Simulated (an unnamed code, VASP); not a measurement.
BiTe in VASP and in the unnamed code

Contents of INCAR:

```
PREC = Accurate ; ENCUT = 500
EDIFF = 1E-6 ; ISMEAR = 0
SIGMA = 0.15 ; LREAL = False
LASPH = True ; NELM = 120
ALGO = Normal ; ISIF = 2
LWAVE = False ; LCHARG = False
GGA = PS ; NBANDS = 18
GGA_COMPAT = False
```

KPOINTS

```
regular mesh
0
Gamma
  16 16 16
```

POSCAR

```
BiTe
1.0
    0.0000000000      3.1971538277      3.1971538277
    3.1971538277      0.0000000000      3.1971538277
    3.1971538277      3.1971538277      0.0000000000
Bi Te
1 1
Direct
    0.0000000000      0.0000000000      0.0000000000
    0.5000000000      0.5000000000      0.5000000000
```

Input for the unnamed code:

```yaml
crystal:
  lattice:
    - [0.0, 3.1971538277, 3.1971538277]
    - [3.1971538277, 0.0, 3.1971538277]
    - [3.1971538277, 3.1971538277, 0.0]
  atoms:
    - { symbol: Bi, position: [0.0, 0.0, 0.0] }
    - { symbol: Te, position: [0.5, 0.5, 0.5] }
basis:
  ecutwfc: 420
kpoints:
  mp_grid: { grid: [16, 16, 16] }
hamiltonian:
  xc: pbesol
scf:
  occupations: { method: gaussian, width: 0.15 }
output:
  forces: true
  stress: true
  eigenvalues: true
  write_density: true
  write_potential: true
  elf: true
  volumetric_format: npy
```

Alike in both runs: task single point; functional PBEsol; k mesh 16 × 16 × 16; occupations gaussian, width 0.15 eV; no spin polarisation.

```csv
,VASP,unnamed code
version,VASP 6.6.1,unnamed code
potentials or method,"VASP PAW PBE potentials, release 64 (Bi_d, Te)","scalar-relativistic, plane waves, PAW"
plane-wave cutoff (eV),500,420
valence electrons in the cell,21,31
```

```tsv
	VASP	unnamed code	unnamed code less VASP
gap on the k mesh at the Fermi level (eV)	none	none	-
pressure (GPa)	0.0	0.1	+0.01
```

VASP's potentials were made for PBE, not for PBEsol. A gap of «none» marks a metal or a gap that the smearing closes. VASP's potentials hold 21 valence electrons a cell and the unnamed code's 31, so a difference there can come from the potentials and not from the codes.

Neither program's run includes spin-orbit coupling.

How long it took:

- unnamed code: 4.4 s of wall time on 2 threads of an Intel Xeon 6975P-C (Granite Rapids), started by `dft run input.yaml --threads 2 --pin off --max-ram 5120MiB --backend cpu --events-out ev --progress --plain --runs-dir out`.

Each run was timed once on a shared host, so it is rough. A run may also have computed things that aren't shown. The unnamed code was a development build.
